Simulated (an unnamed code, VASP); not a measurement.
**LiIn4 in VASP and in the unnamed code**

```
CELL_PARAMETERS angstrom
2.95466 -1.71404 0.00000
2.95466 1.71404 0.00000
-2.19878 0.00000 12.35516
ATOMIC_POSITIONS crystal
Li 0.00000 0.00000 0.00000
In 0.80270 0.80270 0.39350
In 0.19730 0.19730 0.60650
In 0.60173 0.60173 0.81907
In 0.39827 0.39827 0.18093
```

Change from the starting cell: the structure that the rattled cell fell into.

Alike in both runs: task single point; functional PBE; k mesh 6 × 6 × 2; occupations gaussian, width 0.1 eV; no spin polarisation.

|  | VASP | unnamed code |
| --- | --- | --- |
| version | VASP 6.6.1 | unnamed code |
| potentials or method | VASP PAW PBE potentials, release 64 (Li_sv, In_d) | scalar-relativistic, plane waves, PAW |
| plane-wave cutoff (eV) | 520 | 420 |
| valence electrons in the cell | 55 | 55 |

|  | VASP | unnamed code | unnamed code less VASP |
| --- | --- | --- | --- |
| gap on the k mesh at the Fermi level (eV) | none | none | - |
| rms of the force components (eV/Å) | 0.010 | 0.010 | 0.0000 |

Atom by atom the forces differ by 0.001 eV/Å (rms over components). A gap of «none» marks a metal or a gap that the smearing closes.

Noted on VASP's run: the cutoff is under 1.25 times that of the potentials, so the pressure is a little rough.

Cost of the runs:

|  | VASP | unnamed code |
| --- | --- | --- |
| wall time | not given | 6.5 s |
| run on | 1 core | 1 thread |
| processor | Intel Xeon 6975P-C (Granite Rapids) | Arm Neoverse V1 |
| launch command | `mpirun -np 1 vasp_std > vasp.out` | `dft run input.yaml --threads 1 --pin off --max-ram 3072MiB --backend cpu --events-out ev --progress --plain --runs-dir out` |

Each run was timed once on a shared host, so it is rough. A time includes anything else that the run computed. The unnamed code was a development build.
